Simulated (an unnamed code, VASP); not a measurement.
# Two plane-wave programs on Nb

```
Nb
1.0
     0.00000    2.15089    2.15089
     2.15089    0.00000    2.15089
     2.15089    2.15089    0.00000
Nb
1
Cartesian
  0.0000 0.0000 0.0000
```

Alike in both runs: task single point; functional LDA; k mesh 15 × 15 × 15; occupations fermi-dirac, width 0.1 eV; no spin polarisation.

|  | VASP | unnamed code |
| --- | --- | --- |
| version | VASP 6.6.1 | unnamed code |
| potentials or method | VASP PAW LDA potentials, release 64 (Nb_sv), cutoff 520 eV | plane waves (420 eV) with PAW, scalar-relativistic |
| valence electrons in the cell | 13 | 13 |

VASP gave:

| Quantity | Value |
| --- | --- |
| pressure (GPa) | -17.1 |

Q: Estimate the unnamed code's values.

A: Pressure (GPa): -17.0.

LDA's correlation is that of Perdew and Zunger in VASP and of Perdew and Wang (1992) in the unnamed code.

Time and hardware:

- unnamed code: 0.77 s of wall time on 2 threads of an Arm Neoverse V2.

Each run was timed once on a shared host, so it is rough. A run may also have computed things that aren't shown. The unnamed code was a development build.
